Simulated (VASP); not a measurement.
# TaAs (I4_1md) in VASP: further runs

Aim: see how the results for TaAs move with the level of theory and the settings. Levels: LDA, PBEsol. Tasks: single point.

Everything below comes from runs of VASP 6.6.1. Logs are shortened: lines on timing, memory, paths and dates and some standing lists are left out, and cuts for length are marked.

**1. The cell of the first run**

Symmetry: I4_1md, No. 109, tetragonal system. The conventional cell has a = 3.444 Å, b = 3.444 Å, c = 11.736 Å, α = 90.00°, β = 90.00°, γ = 90.00°. Ta (site symmetry 2mm) has 6 As at 2.61 to 2.62 Å and 8 Ta at 3.40 to 3.44 Å within 3.5 Å. As (site symmetry 2mm) has 6 Ta at 2.61 to 2.62 Å and 8 As at 3.40 to 3.44 Å within 3.5 Å.

**2. Single point, LDA (17.40 Å³/atom)**

INCAR

```
PREC = Accurate ; ENCUT = 520
EDIFF = 1E-7 ; ISMEAR = -1
SIGMA = 0.05 ; LREAL = False
LASPH = True ; NELM = 100
ALGO = Normal ; ISIF = 2
LWAVE = False ; LCHARG = False
GGA = CA ; NBANDS = 24
```

KPOINTS

```
regular mesh
0
Gamma
  11 11 11
```

POSCAR

```
TaAs
1.0
   -1.7218133622      1.7218133622      5.8679415361
    1.7218133622     -1.7218133622      5.8679415361
    1.7218133622      1.7218133622     -5.8679415361
Ta As
2 2
Direct
    0.4999673000      0.4999673000      0.0000000000
    0.2499673000      0.7499673000      0.5000000000
    0.0826321200      0.0826321200      0.0000000000
    0.8326321200      0.3326321200      0.5000000000
```

Potentials or basis: VASP PAW LDA potentials, release 64 (Ta_pv, As).

Run with:

```bash
$ cat potpaw_LDA.64/Ta_pv/POTCAR potpaw_LDA.64/As/POTCAR > POTCAR
$ mpirun -np 1 vasp_std > vasp.out
```

OUTCAR:

```text
PREC = Accurate
   ENCUT = 520
   EDIFF = 1E-7
   ISMEAR = -1
   LREAL = False
   LASPH = True
   NELM = 100
   ISIF = 2
   GGA = CA

 ion  position               nearest neighbor table
   1  0.500  0.500  0.000-   4 2.61   4 2.61   3 2.62   3 2.62   3 2.62   3 2.62   2 3.40   2 3.40
                             2 3.40   2 3.40
   2  0.250  0.750  0.500-   3 2.61   3 2.61   4 2.62   4 2.62   4 2.62   4 2.62   1 3.40   1 3.40
                             1 3.40   1 3.40
   3  0.083  0.083  0.000-   2 2.61   2 2.61   1 2.62   1 2.62   1 2.62   1 2.62
   4  0.833  0.333  0.500-   1 2.61   1 2.61   2 2.62   2 2.62   2 2.62   2 2.62

  LATTYP: Found a body centered tetragonal cell.
 ALAT       =     3.4436267244
 C/A-ratio  =     3.4080009279

  Lattice vectors:

 A1 = (  -1.7218133622,   1.7218133622,   5.8679415361)
 A2 = (   1.7218133622,  -1.7218133622,   5.8679415361)
 A3 = (   1.7218133622,   1.7218133622,  -5.8679415361)

Analysis of symmetry for initial positions (statically):
=====================================================================
 Subroutine PRICEL returns:
 Original cell was already a primitive cell.

 Routine SETGRP: Setting up the symmetry group for a
 body centered tetragonal supercell.

 Subroutine GETGRP returns: Found  8 space group operations
 (whereof  4 operations were pure point group operations)
 out of a pool of 16 trial point group operations.

The static configuration has the point symmetry C_2v.
 The point group associated with its full space group is C_4v.

Analysis of symmetry for dynamics (positions and initial velocities):
=====================================================================
 Subroutine PRICEL returns:
 Original cell was already a primitive cell.

 Routine SETGRP: Setting up the symmetry group for a
 body centered tetragonal supercell.

 Subroutine GETGRP returns: Found  8 space group operations
 (whereof  4 operations were pure point group operations)
 out of a pool of 16 trial point group operations.

The dynamic configuration has the point symmetry C_2v.
 The point group associated with its full space group is C_4v.

 Subroutine INISYM returns: Found  8 space group operations
 (whereof  4 operations are pure point group operations),
 and found     1 'primitive' translations

----------------------------------------------------------------------------------------

                                     Primitive cell
[... 93 lines left out ...]
   ENCUT  =  520.0 eV  38.22 Ry    6.18 a.u.  11.81 11.81 11.81*2*pi/ulx,y,z
   NELM   =    100;   NELMIN=  2; NELMDL= -5     # of ELM steps
   EDIFF  = 0.1E-06   stopping-criterion for ELM
   LREAL  =      F    real-space projection
   EDIFFG = 0.1E-05   stopping-criterion for IOM
   NSW    =      0    number of steps for IOM
   IBRION =     -1    ionic relax: 0-MD 1-quasi-New 2-CG
   NFREE  =      0    steps in history (QN), initial steepest desc. (CG)
   ISIF   =      2    stress and relaxation
   ISYM   =      2    0-nonsym 1-usesym 2-fastsym
   POTIM  = 0.5000    time-step for ionic-motion
   TEBEG  =    0.0;   TEEND  =   0.0 temperature during run
   PSTRESS=    0.0 pullay stress
   NELECT =      32.0000    total number of electrons
   NUPDOWN=      -1.0000    fix difference up-down
   EMIN   =  10.00;   EMAX   =-10.00  energy-range for DOS
   EFERMI =   0.00;   METHOD = LEGACY
   ISMEAR =    -1;   SIGMA  =   0.05  broadening in eV -4-tet -1-fermi 0-gaus
   EFERMI_NEDOS =   21; number of points for ismear=-14 and -15
   IALGO  =     38    algorithm
   IMIX   =      4    mixing-type and parameters
     AMIX     =   0.40;   BMIX     =  1.00
     AMIX_MAG =   1.60;   BMIX_MAG =  1.00
  volume/ion in A,a.u.               =      17.40       117.40
  Fermi-wavevector in a.u.,A,eV,Ry     =   1.263627  2.387909 21.725142  1.596753
  Thomas-Fermi vector in A             =   2.396974
   LORBIT       =      0    0 simple, 1 ext, 2 COOP (PROOUT), +10 PAW based schemes
   GGA     = CA    functional components
   LHFCALC =     F    Hartree Fock is set to
   AEXX    =    0.0000 exact exchange contribution
   IVDW    =     0    specifies the selected vdW correction
   LEPSILON=     F    determine dielectric tensor
   LRPA    =     F    only Hartree local field effects (RPA)
 non-spin polarized calculation
  energy-cutoff  :      520.00
  volume of cell :       69.59
 maximum number of plane-waves:      1897
   NGX = 23   NGY = 23   NGZ = 23

 number of electron      32.0000002 magnetization

 Free energy of the ion-electron system (eV)
  ---------------------------------------------------
  ext. energy  EPLUGINS =         0.00000000
  ---------------------------------------------------
  free energy    TOTEN  =       -38.90128352 eV

  energy without entropy =      -38.89647415  energy(sigma->0) =      -38.89887883

 E-fermi :   6.9159     XC(G=0): -12.0572

 val. band max:        6.8719271620   @ k =  -0.2727   0.4545   0.2727
 cond. band min:       6.9346317405   @ k =  -0.1818  -0.4545   0.1818
 fundamental gap:      0.0627045786
 Fermi energy:         6.9158651308

 k-point     1 :       0.0000    0.0000    0.0000
  band No.  band energies     occupation
      1     -27.8605      2.00000
      2     -27.8171      2.00000
      3     -27.8171      2.00000
      4     -27.6634      2.00000
      5     -27.6634      2.00000
      6     -27.6188      2.00000
[... 637 lines left out ...]
     23      10.9256      0.00000
     24      12.3154      0.00000

 [... further k-points ...]

------------------------ aborting loop because EDIFF is reached ----------------------------------------

  FORCE on cell =-STRESS in cart. coord.  units (eV):
  Direction    XX          YY          ZZ          XY          YZ          ZX
  --------------------------------------------------------------------------------------
  -------------------------------------------------------------------------------------
  Total       -2.8323107     -2.8323107     -2.9025250      0.0000000      0.0000000      0.0000000
  in kB      -65.2129071    -65.2129071    -66.8295655      0.0000000      0.0000000      0.0000000
  external PRESSURE =     -65.7517933 kB  Pullay stress =       0.0000000 kB

 VOLUME and BASIS-vectors are now :
 -----------------------------------------------------------------------------
  energy-cutoff  :      520.00
  volume of cell :       69.59
      direct lattice vectors                 reciprocal lattice vectors
    -1.721813362  1.721813362  5.867941536     0.000000000  0.290391520  0.085208756
     1.721813362 -1.721813362  5.867941536     0.290391520  0.000000000  0.085208756
     1.721813362  1.721813362 -5.867941536     0.290391520  0.290391520  0.000000000

 POSITION                                       TOTAL-FORCE (eV/Angst)
 -----------------------------------------------------------------------------------
      0.00000      0.00000      5.86756         0.000000     -0.000000      0.021914
      1.72181      0.00000      2.93359        -0.000000      0.000000      0.021914
      0.00000      0.00000      0.96976         0.000000     -0.000000     -0.021914
      0.00000      1.72181      3.90373        -0.000000      0.000000     -0.021914
 -----------------------------------------------------------------------------------
    total drift:                                0.000000      0.000000      0.000229

  FREE ENERGIE OF THE ION-ELECTRON SYSTEM (eV)
  ---------------------------------------------------
  free  energy   TOTEN  =       -38.9012835158 eV

  energy  without entropy=      -38.8964741456  energy(sigma->0) =      -38.89887883
```

stdout:

```text
POSCAR found type information on POSCAR TaAs
 POSCAR found :  2 types and       4 ions
 scaLAPACK will be used
 LDA part: xc-table for (Slater(with rela. corr.)+CA(PZ))
 , standard interpolation
 POSCAR, INCAR and KPOINTS ok, starting setup
 FFT: planning ... GRIDC
 FFT: planning ... GRID_SOFT
 FFT: planning ... GRID
 WAVECAR not read
 entering main loop
```

Wall time 3.2 min (1 thread of Intel Xeon 6975P-C (Granite Rapids), shared host); peak memory 0.39 GiB.

What came out:

```yaml
Free_energy: -38.9013 eV
Pressure: -6.6 GPa
Largest_force: 0.022 eV/Å
```

Forces on the atoms (eV/Å):
```
Ta   0.000  0.000  0.022
Ta   0.000  0.000  0.022
As   0.000  0.000 -0.022
As   0.000  0.000 -0.022
```

Caveat: the cell stands under tension; spin-orbit coupling is left out, which moves the levels of the heavy elements.

[end of part 1 of 2]
